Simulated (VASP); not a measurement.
# HPt16 in VASP: notebook

HPt16 is run at these levels: PBE; tasks: single point.

All numbers are computed with VASP 6.6.1; they aren't measurements. Logs are shortened: lines on timing, memory, paths and dates and some standing lists are left out, and cuts for length are marked.

## Step 1: The cell of the first run

The cell holds a slab with vacuum, 17 atoms: a = 5.615 Å, b = 5.615 Å, c = 25.876 Å, α = 90.00°, β = 90.00°, γ = 120.00°.

## Step 2: Single point, PBE

Contents of INCAR:

```
SYSTEM = HPt16
ALGO = Normal
DIPOL = 0.5 0.5 0.473
EDIFF = 1E-6
ENCUT = 520
GGA = PE
IDIPOL = 3
ISIF = 2
ISMEAR = 0
LASPH = .TRUE.
LCHARG = .TRUE.
LDIPOL = .TRUE.
LELF = .TRUE.
LREAL = Auto
LVACPOTAV = .TRUE.
LVHAR = .TRUE.
LWAVE = .FALSE.
NBANDS = 94
NELM = 100
PREC = Accurate
SIGMA = 0.1
```

Contents of KPOINTS:

```
k-points
0
G
  6 6 1
  0 0 0
```

Contents of POSCAR:

```
HPt16
1.0
    5.6145890043      0.0000000000      0.0000000000
   -2.8072945021      4.8623767095      0.0000000000
    0.0000000000      0.0000000000     25.8764390880
Pt H
16 1
Direct
    0.3333333333      0.1666666667      0.3284841462
    0.3333333333      0.6666666667      0.3284841462
    0.8333333333      0.1666666667      0.3284841462
    0.8333333333      0.6666666667      0.3284841462
    0.6666666667      0.3333333333      0.4170645863
    0.6666666667      0.8333333333      0.4170645863
    0.1666666667      0.3333333333      0.4170645863
    0.1666666667      0.8333333333      0.4170645863
    0.0020802824      0.5010401412      0.5051886232
    0.0000000000      0.0000000000      0.5044253703
    0.4989598588      0.5010401412      0.5051886232
    0.4989598588     -0.0020802824      0.5051886232
    0.3333333333      0.6666666667      0.5978139307
    0.3340417266      0.1670208633      0.5932214194
    0.8329791367      0.6659582734      0.5932214194
    0.8329791367      0.1670208633      0.5932214194
    0.3333333333      0.6666666667      0.6577737421
```

Potentials or basis: VASP PAW PBE potentials, release 64 (Pt, H).

Started as:

```
$ cat potpaw_PBE.64/Pt/POTCAR potpaw_PBE.64/H/POTCAR > POTCAR
$ mpirun -np 1 vasp_std > vasp.out
```

OUTCAR:

```text
SYSTEM = HPt16
   EDIFF = 1E-6
   ENCUT = 520
   GGA = PE
   ISIF = 2
   ISMEAR = 0
   LASPH = .TRUE.
   LREAL = Auto
   NELM = 100
   PREC = Accurate

 ion  position               nearest neighbor table
   1  0.333  0.167  0.328-   7 2.81   2 2.81   2 2.81   4 2.81   4 2.81   3 2.81   3 2.81   8 2.81
                             5 2.81
   2  0.333  0.667  0.328-   8 2.81   1 2.81   1 2.81   3 2.81   3 2.81   4 2.81   4 2.81   7 2.81
                             6 2.81
   3  0.833  0.167  0.328-   5 2.81   4 2.81   4 2.81   2 2.81   2 2.81   1 2.81   1 2.81   6 2.81
                             7 2.81
   4  0.833  0.667  0.328-   6 2.81   3 2.81   3 2.81   1 2.81   1 2.81   2 2.81   2 2.81   5 2.81
                             8 2.81
   5  0.667  0.333  0.417-  12 2.80   9 2.80  11 2.80   3 2.81   6 2.81   6 2.81   8 2.81   8 2.81
                             7 2.81   7 2.81   4 2.81   1 2.81
   6  0.667  0.833  0.417-  10 2.78  11 2.79  12 2.79   4 2.81   5 2.81   5 2.81   7 2.81   7 2.81
                             8 2.81   8 2.81   3 2.81   2 2.81
   7  0.167  0.333  0.417-  10 2.78  11 2.79   9 2.79   1 2.81   8 2.81   8 2.81   6 2.81   6 2.81
                             5 2.81   5 2.81   2 2.81   3 2.81
   8  0.167  0.833  0.417-  10 2.78   9 2.79  12 2.79   2 2.81   7 2.81   7 2.81   5 2.81   5 2.81
                             6 2.81   6 2.81   1 2.81   4 2.81
   9  0.002  0.501  0.505-  12 2.79  11 2.79   8 2.79   7 2.79  16 2.80  15 2.80   5 2.80  10 2.81
                            10 2.81  12 2.82  11 2.82  13 2.89
  10  0.000  0.000  0.504-   7 2.78   6 2.78   8 2.78   9 2.81   9 2.81  11 2.81  11 2.81  12 2.81
                            12 2.81  15 2.81  16 2.81  14 2.81
  11  0.499  0.501  0.505-  12 2.79   9 2.79   6 2.79   7 2.79  14 2.80  15 2.80   5 2.80  10 2.81
                            10 2.81  12 2.82   9 2.82  13 2.89
  12  0.499  0.998  0.505-  11 2.79   9 2.79   8 2.79   6 2.79  14 2.80  16 2.80   5 2.80  10 2.81
                            10 2.81  11 2.82   9 2.82  13 2.89
  13  0.333  0.667  0.598-  17 1.55  14 2.81  15 2.81  16 2.81  16 2.81  14 2.81  15 2.81  12 2.89
                             9 2.89  11 2.89
  14  0.334  0.167  0.593-  11 2.80  12 2.80  15 2.80  16 2.80  13 2.81  13 2.81  15 2.81  16 2.81
                            10 2.81
  15  0.833  0.666  0.593-   9 2.80  11 2.80  16 2.80  14 2.80  13 2.81  13 2.81  16 2.81  14 2.81
                            10 2.81
  16  0.833  0.167  0.593-   9 2.80  12 2.80  15 2.80  14 2.80  13 2.81  13 2.81  15 2.81  14 2.81
                            10 2.81
  17  0.333  0.667  0.658-  13 1.55

  LATTYP: Found a hexagonal cell.
 ALAT       =     5.6145890043
 C/A-ratio  =     4.6087859803

  Lattice vectors:

 A1 = (   5.6145890043,   0.0000000000,   0.0000000000)
 A2 = (  -2.8072945021,   4.8623767095,   0.0000000000)
 A3 = (   0.0000000000,   0.0000000000,  25.8764390880)

Analysis of symmetry for initial positions (statically):
=====================================================================
 Subroutine PRICEL returns:
 Original cell was already a primitive cell.

 Routine SETGRP: Setting up the symmetry group for a
 hexagonal supercell.

 Subroutine GETGRP returns: Found  6 space group operations
 (whereof  6 operations were pure point group operations)
 out of a pool of 24 trial point group operations.

The static configuration has the point symmetry C_3v.

Analysis of symmetry for dynamics (positions and initial velocities):
=====================================================================
 Subroutine PRICEL returns:
 Original cell was already a primitive cell.

 Routine SETGRP: Setting up the symmetry group for a
 hexagonal supercell.

 Subroutine GETGRP returns: Found  6 space group operations
 (whereof  6 operations were pure point group operations)
 out of a pool of 24 trial point group operations.

The dynamic configuration has the point symmetry C_3v.

 Subroutine INISYM returns: Found  6 space group operations
 (whereof  6 operations are pure point group operations),
 and found     1 'primitive' translations

----------------------------------------------------------------------------------------

                                     Primitive cell

  volume of cell :     706.4332

  direct lattice vectors                    reciprocal lattice vectors
     5.614589004  0.000000000  0.000000000     0.178107427  0.102830371  0.000000000
    -2.807294502  4.862376710  0.000000000     0.000000000  0.205660742  0.000000000
     0.000000000  0.000000000 25.876439088     0.000000000  0.000000000  0.038645194

  length of vectors
     5.614589004  5.614589004 25.876439088     0.205660742  0.205660742  0.038645194

  position of ions in fractional coordinates (direct lattice)
     0.333333333  0.166666667  0.328484146
[... 54 lines left out ...]

  Shift w.r.t. Gamma in fractional coordinates (k-lattice)
     0.000000000  0.000000000  0.000000000

 Subroutine IBZKPT returns following result:
 ===========================================

 Found      7 irreducible k-points:

 Following reciprocal coordinates:
            Coordinates               Weight
  0.000000  0.000000  0.000000      1.000000
  0.166667  0.000000  0.000000      6.000000
  0.333333  0.000000  0.000000      6.000000
  0.500000  0.000000  0.000000      3.000000
  0.166667  0.166667  0.000000      6.000000
  0.333333  0.166667  0.000000     12.000000
  0.333333  0.333333  0.000000      2.000000
   k-points           NKPTS =      7   k-points in BZ     NKDIM =      7   number of bands    NBANDS=     94
   number of dos      NEDOS =    301   number of ions     NIONS =     17
   total plane-waves  NPLWV = 338688
   dimension x,y,z NGX =    42 NGY =   42 NGZ =  192
   dimension x,y,z NGXF=    84 NGYF=   84 NGZF=  384
   ions per type =              16   1
   NGX,Y,Z   is equivalent  to a cutoff of  12.44, 12.44, 12.34 a.u.
   NGXF,Y,Z  is equivalent  to a cutoff of  24.87, 24.87, 24.67 a.u.
 SYSTEM =  HPt16
   PREC   = accura    normal or accurate (medium, high low for compatibility)
   ISTART =      0    job   : 0-new  1-cont  2-samecut
   ICHARG =      2    charge: 1-file 2-atom 10-const
   ISPIN  =      1    spin polarized calculation?
   LNONCOLLINEAR =      F non collinear calculations
   LSORBIT =      F    spin-orbit coupling
   LASPH  =      T    aspherical Exc in radial PAW
   ENCUT  =  520.0 eV  38.22 Ry    6.18 a.u.  10.44 10.44 48.11*2*pi/ulx,y,z
   NELM   =    100;   NELMIN=  2; NELMDL= -5     # of ELM steps
   EDIFF  = 0.1E-05   stopping-criterion for ELM
   LREAL  =      T    real-space projection
   EDIFFG = 0.1E-04   stopping-criterion for IOM
   NSW    =      0    number of steps for IOM
   IBRION =     -1    ionic relax: 0-MD 1-quasi-New 2-CG
   NFREE  =      0    steps in history (QN), initial steepest desc. (CG)
   ISIF   =      2    stress and relaxation
   ISYM   =      2    0-nonsym 1-usesym 2-fastsym
   POTIM  = 0.5000    time-step for ionic-motion
   TEBEG  =    0.0;   TEEND  =   0.0 temperature during run
   PSTRESS=    0.0 pullay stress
   NELECT =     161.0000    total number of electrons
   NUPDOWN=      -1.0000    fix difference up-down
   EMIN   =  10.00;   EMAX   =-10.00  energy-range for DOS
   EFERMI =   0.00;   METHOD = LEGACY
   ISMEAR =     0;   SIGMA  =   0.10  broadening in eV -4-tet -1-fermi 0-gaus
   EFERMI_NEDOS =   21; number of points for ismear=-14 and -15
   IALGO  =     38    algorithm
   IMIX   =      4    mixing-type and parameters
     AMIX     =   0.40;   BMIX     =  1.00
     AMIX_MAG =   1.60;   BMIX_MAG =  1.00
  volume/ion in A,a.u.               =      41.55       280.43
  Fermi-wavevector in a.u.,A,eV,Ry     =   0.999984  1.889696 13.605393  0.999968
  Thomas-Fermi vector in A             =   2.132310
   LORBIT       =      0    0 simple, 1 ext, 2 COOP (PROOUT), +10 PAW based schemes
   GGA     = PE    functional components
   LHFCALC =     F    Hartree Fock is set to
   AEXX    =    0.0000 exact exchange contribution
   IVDW    =     0    specifies the selected vdW correction
   LEPSILON=     F    determine dielectric tensor
   LRPA    =     F    only Hartree local field effects (RPA)
 non-spin polarized calculation
 Gauss-broadening in eV      SIGMA  =   0.10
  energy-cutoff  :      520.00
  volume of cell :      706.43
 maximum number of plane-waves:     19129
 NGX is ok and might be reduce to    42

 dipolmoment           0.000000      0.000000      0.003030 electrons x Angstroem

 number of electron     160.9999977 magnetization

 dipolmoment           0.000000      0.000000     -0.029422 electrons x Angstroem

 Free energy of the ion-electron system (eV)
  ---------------------------------------------------
  ext. energy  EPLUGINS =         0.00000000
  ---------------------------------------------------
  free energy    TOTEN  =       -96.55356096 eV

  energy without entropy =      -96.41935354  energy(sigma->0) =      -96.48645725

 E-fermi :   0.1319     XC(G=0):  -5.4843

 val. band max:        0.1276717852   @ k =   0.5000   0.0000   0.0000
 cond. band min:       0.1541069512   @ k =   0.3333   0.0000   0.0000
 fundamental gap:      0.0264351660
 Fermi energy:         0.1319122612

 k-point     1 :       0.0000    0.0000    0.0000
  band No.  band energies     occupation
      1      -9.1495      2.00000
      2      -7.8564      2.00000
      3      -6.7265      2.00000
      4      -6.6233      2.00000
      5      -6.4385      2.00000
      6      -6.3889      2.00000
[... 654 lines left out ...]
     91       2.9740      0.00000
     92       2.9924      0.00000
 [bands above 92 left out]

------------------------ aborting loop because EDIFF is reached ----------------------------------------

  FORCE on cell =-STRESS in cart. coord.  units (eV):
  Direction    XX          YY          ZZ          XY          YZ          ZX
  --------------------------------------------------------------------------------------
  -------------------------------------------------------------------------------------
  Total      -17.0618753    -17.0618753      0.2203301     -0.0000000      0.0000000     -0.0000000
  in kB      -38.6960167    -38.6960167      0.4997045     -0.0000000      0.0000000     -0.0000000
  external PRESSURE =     -25.6307763 kB  Pullay stress =       0.0000000 kB

 VOLUME and BASIS-vectors are now :
 -----------------------------------------------------------------------------
  energy-cutoff  :      520.00
  volume of cell :      706.43
      direct lattice vectors                 reciprocal lattice vectors
     5.614589004  0.000000000  0.000000000     0.178107427  0.102830371  0.000000000
    -2.807294502  4.862376710  0.000000000     0.000000000  0.205660742  0.000000000
     0.000000000  0.000000000 25.876439088     0.000000000  0.000000000  0.038645194

 POSITION                                       TOTAL-FORCE (eV/Angst)
 -----------------------------------------------------------------------------------
      1.40365      0.81040      8.50000        -0.049609     -0.028642     -0.077191
     -0.00000      3.24158      8.50000        -0.000000      0.000000     -0.005584
      4.21094      0.81040      8.50000         0.049609     -0.028642     -0.077191
      2.80729      3.24158      8.50000         0.000000      0.057284     -0.077191
      2.80729      1.62079     10.79215        -0.000000      0.000000     -0.205755
      1.40365      4.05198     10.79215        -0.016432     -0.009487      0.159866
[... 9 lines left out ...]
      4.20796      0.81212     15.35046         0.004173     -0.002409     -0.029231
     -0.00000      3.24158     17.02084        -0.000000      0.000000      0.076685
 -----------------------------------------------------------------------------------
    total drift:                                0.000000     -0.000000     -0.009210

  FREE ENERGIE OF THE ION-ELECTRON SYSTEM (eV)
  ---------------------------------------------------
  free  energy   TOTEN  =       -96.5535609637 eV

  energy  without entropy=      -96.4193535430  energy(sigma->0) =      -96.48645725

 vacuum level on the upper side and lower side of the slab         5.610         5.805
```

It took 15 min on 1 thread of AMD EPYC 9R45 (Zen 5), shared host; peak memory 0.8 GiB.

What came out:

```
Free energy            : -96.5536 eV
Largest force          : 0.206 eV/Å
Band gap on the k mesh : zero (an odd number of electrons rules out a gap without spin polarisation)
```

Forces on the atoms (eV/Å):
```
Pt  -0.050 -0.029 -0.077
Pt   0.000  0.000 -0.006
Pt   0.050 -0.029 -0.077
Pt   0.000  0.057 -0.077
Pt   0.000  0.000 -0.206
Pt  -0.016 -0.009  0.160
Pt   0.000  0.019  0.160
Pt   0.016 -0.009  0.160
Pt  -0.018 -0.010  0.001
Pt   0.000  0.000  0.019
Pt   0.018 -0.010  0.001
Pt   0.000  0.021  0.001
Pt   0.000  0.000 -0.047
Pt  -0.004 -0.002 -0.029
Pt   0.000  0.005 -0.029
Pt   0.004 -0.002 -0.029
H    0.000  0.000  0.077
```

Levels at points of the mesh, in eV from the Fermi level:
| k point | band 78 | band 79 | band 80 | band 81 | band 82 | band 83 |
| --- | --- | --- | --- | --- | --- | --- |
| (0.00, 0.00, 0.00) | 0.25 | 0.39 | 0.42 | 0.42 | 0.50 | 0.54 |
| (0.50, 0.00, 0.00) | -0.30 | -0.09 | 0.00 | 0.05 | 0.07 | 0.09 |

Caveat: spin-orbit coupling is left out, which moves the levels of the heavy elements.

## Step 3: Single point, PBE

Contents of INCAR:

```
SYSTEM = HPt16
ALGO = Normal ; DIPOL = 0.5 0.5 0.471
EDIFF = 1E-7 ; ENCUT = 520
GGA = PE ; IDIPOL = 3
ISIF = 2 ; ISMEAR = 0
LASPH = .True. ; LCHARG = .False.
LDIPOL = .True. ; LREAL = Auto
LWAVE = .False. ; NBANDS = 94
NELM = 100 ; PREC = Accurate
SIGMA = 0.1
```

Contents of KPOINTS:

```
k-points
0
Gamma
  6 6 1
  0 0 0
```

Contents of POSCAR:

```
HPt16
1.0
    5.6145890043      0.0000000000      0.0000000000
   -2.8072945021      4.8623767095      0.0000000000
    0.0000000000      0.0000000000     25.8764390880
Pt H
16 1
Direct
    0.3333333333      0.1666666667      0.3284841462
    0.3333333333      0.6666666667      0.3284841462
    0.8333333333      0.1666666667      0.3284841462
    0.8333333333      0.6666666667      0.3284841462
    0.6666666667      0.3333333333      0.4170645863
    0.6666666667      0.8333333333      0.4170645863
    0.1666666667      0.3333333333      0.4170645863
    0.1666666667      0.8333333333      0.4170645863
    0.0004283155      0.4995716845      0.5048770601
    0.0004283155      0.0008566311      0.5048770601
    0.4991433689      0.4995716845      0.5048770601
    0.5000000000      0.0000000000      0.5053269222
    0.3367718293      0.6735436587      0.5954135870
    0.3367718293      0.1632281707      0.5954135870
    0.8333333333      0.6666666667      0.5930378743
    0.8264563413      0.1632281707      0.5954135870
    0.1666666667      0.3333333333      0.6282398234
```

Potentials or basis: VASP PAW PBE potentials, release 64 (Pt, H).

Started as:

```
$ cat potpaw_PBE.64/Pt/POTCAR potpaw_PBE.64/H/POTCAR > POTCAR
$ mpirun -np 1 vasp_std > vasp.out
```

Run time: 16 min. Hardware: 1 thread of AMD EPYC 9R45 (Zen 5), shared host; peak memory 0.81 GiB.

It converged, with:

| Quantity | Value |
| --- | --- |
| Free energy | -96.5940 eV |
| Largest force | 0.122 eV/Å |
| Band gap on the k mesh | zero (an odd number of electrons rules out a gap without spin polarisation) |

Forces on the atoms (eV/Å):
```
Pt  -0.015  0.009 -0.025
Pt   0.000 -0.017 -0.025
Pt   0.015  0.009 -0.025
Pt   0.000  0.000 -0.084
Pt   0.000  0.001  0.034
Pt   0.000  0.000  0.034
Pt   0.000  0.000  0.122
Pt   0.000  0.000  0.034
Pt  -0.002  0.001  0.003
Pt   0.000 -0.002  0.003
Pt   0.002  0.001  0.003
Pt   0.000  0.000 -0.020
Pt   0.000  0.017 -0.018
Pt   0.015 -0.009 -0.018
Pt   0.000  0.000 -0.023
Pt  -0.015 -0.009 -0.018
H    0.000  0.000  0.023
```

Levels at points of the mesh, in eV from the Fermi level:
```csv
k point,band 78,band 79,band 80,band 81,band 82,band 83
"(0.00, 0.00, 0.00)",0.26,0.39,0.40,0.40,0.41,0.53
"(0.50, 0.00, 0.00)",-0.34,0.01,0.02,0.02,0.05,0.14
```

Caveat: spin-orbit coupling is left out, which moves the levels of the heavy elements.

The gap in the log of VASP goes by the Fermi energy; the results here count the filled bands.